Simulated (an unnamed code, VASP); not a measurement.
## Ti in VASP and in the unnamed code

INCAR

```
SYSTEM = Ti
PREC = Accurate
ENCUT = 500
EDIFF = 1E-6
ISMEAR = -1
SIGMA = 0.05
LREAL = .False.
LASPH = .True.
NELM = 120
ALGO = Normal
ISIF = 2
LWAVE = .False.
LCHARG = .False.
GGA = PE
NBANDS = 19
GGA_COMPAT = .False.
```

Contents of KPOINTS:

```
Automatic mesh
0
Gamma
  9 9 9
  0 0 0
```

Contents of POSCAR:

```
Ti
1.0
    0.0000000000      2.7912246522      2.7912246522
    2.7912246522      0.0000000000      2.7912246522
    2.7912246522      2.7912246522      0.0000000000
Ti
2
Direct
   -0.1700000000     -0.1100000000     -0.1100000000
    0.1700000000      0.1100000000      0.1100000000
```

Input for the unnamed code:

```yaml
crystal:
  lattice:
    - [0.0, 2.7912246522, 2.7912246522]
    - [2.7912246522, 0.0, 2.7912246522]
    - [2.7912246522, 2.7912246522, 0.0]
  atoms:
    - { symbol: Ti, position: [-0.17, -0.11, -0.11] }
    - { symbol: Ti, position: [0.17, 0.11, 0.11] }
kpoints:
  mp_grid: { grid: [9, 9, 9] }
scf:
  occupations: { method: fermi_dirac, width: 0.05 }
hamiltonian:
  xc: pbe
  pseudopotentials: { kind: all_electron, lapw: { basis_error: 0.001 } }
output:
  forces: true
  stress: true
  eigenvalues: true
  populations: true
```

Alike in both runs: task single point; functional PBE; k mesh 9 × 9 × 9; occupations fermi-dirac, width 0.05 eV; no spin polarisation.

|  | VASP | unnamed code |
| --- | --- | --- |
| version | VASP 6.6.1 | unnamed code |
| potentials or method | VASP PAW PBE potentials, release 64 (Ti_sv), cutoff 500 eV | all-electron LAPW, scalar-relativistic |

```csv
,VASP,unnamed code,unnamed code less VASP
gap on the k mesh at the Fermi level (eV),none,none,-
pressure (GPa),2.1,1.7,-0.33
"traceless stress, the component that is largest in VASP (GPa)",-5.68,-5.28,+0.393
rms of the force components (eV/Å),0.888,0.982,+0.0948
```

Atom by atom the forces differ by 0.095 eV/Å (rms over components). A gap of «none» marks a metal or a gap that the smearing closes. The unnamed code ran all-electron here, and VASP with PAW potentials.

Time and hardware:

- unnamed code: 31 s of wall time on 1 thread of an Arm Neoverse V2, started by `dft run input.yaml --threads 1 --pin off --max-ram 2048MiB --backend cpu --events-out ev --progress --plain --runs-dir out`.

Each time is that of a single run on a host shared with other jobs, which can slow it. A run may also have computed things that aren't shown. The unnamed code was a development build.
